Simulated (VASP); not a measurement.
B2N3O: single point with PBE

B2N3O:

```xyz
6
Lattice="3.9175 0.0000 0.0000 -1.9587 3.3926 0.0000 0.0000 0.0000 5.2055" Properties=species:S:1:pos:R:3 pbc="T T T"
B     0.0000    0.0000    3.9040
B     0.0000    0.0000    1.3015
N     0.0000    2.2618    0.1193
N     1.9587    1.1309    5.0863
N     0.0000    0.0000    2.6028
O     0.0000    0.0000    0.0000
```

The cell was generated, and may not be a known phase.

| Item | Value |
| --- | --- |
| Program | VASP 6.6.1 |
| Task | single point |
| Functional | PBE |
| Potentials or basis | VASP PAW PBE potentials, release 64 (B, N, O) |
| Cutoff | 520 eV |
| k mesh | 6 × 6 × 4 |
| Occupations | gaussian, width 0.1 eV |
| Spin | collinear spin, ferromagnetic start |
| Starting moments | [0.0, 0.0, 1.0, 1.0, 1.0, 1.0] μB |
| Dipole correction | no |
| Further INCAR settings | ALGO = Normal; EDIFF = 1e-07; NBANDS = 26 |

```json
{"Pressure": "0.5 GPa", "Largest force": "0.295 eV/Å", "Net moment": "0.78 μB per cell", "Site moments": "B -0.01; N +0.28, +0.00 (each value once); O +0.04 μB", "Valence electrons inside the program's atomic spheres": "B 2.11; N 3.33, 4.03 (each value once); O 5.33"}
```

Forces in eV/Å, atoms in the order of the input:
```
B    0.000  0.000  0.148
B    0.000  0.000 -0.148
N    0.000  0.000 -0.295
N    0.000  0.000  0.295
N    0.000  0.000  0.000
O    0.000  0.000  0.000
```

Stress tensor (GPa, compression positive):
```
 1.64  0.00  0.00
 0.00  1.64  0.00
 0.00  0.00 -1.77
```

Levels at points of the mesh, in eV from the Fermi level:
Spin up:
```csv
k point,band 10,band 11,band 12,band 13,band 14,band 15,band 16,band 17,band 18,band 19
"(0.00, 0.00, 0.00)",-3.04,-2.77,-2.77,-2.19,0.13,2.20,2.20,2.35,2.35,3.73
"(0.50, 0.00, 0.00)",-3.00,-2.88,-1.43,-1.13,-0.87,1.15,1.23,2.36,3.51,5.81
"(0.00, 0.00, 0.50)",-3.60,-3.01,-3.01,-2.48,0.14,2.20,2.20,5.41,5.41,5.91
"(0.50, 0.00, 0.50)",-3.78,-1.67,-1.16,-1.02,-0.97,1.14,1.57,4.10,5.14,6.06
```
Spin down:
| k point | band 11 | band 12 | band 13 | band 14 | band 15 | band 16 |
| --- | --- | --- | --- | --- | --- | --- |
| (0.00, 0.00, 0.00) | -2.68 | -2.68 | -1.51 | 1.01 | 2.30 | 2.30 |
| (0.50, 0.00, 0.00) | -2.40 | -1.02 | -0.82 | -0.10 | 1.45 | 1.63 |
| (0.00, 0.00, 0.50) | -2.66 | -2.66 | -1.85 | 1.03 | 2.63 | 2.63 |
| (0.50, 0.00, 0.50) | -1.25 | -0.84 | -0.39 | -0.27 | 1.61 | 2.01 |

It took 83 s on 1 thread of Intel(R) Xeon(R) Platinum 8259CL CPU @ 2.50GHz (Skylake/Cascade Lake) (shared host), peak memory 0.24 GiB.

Caveat: a moment this small can come from the mesh or the smearing.
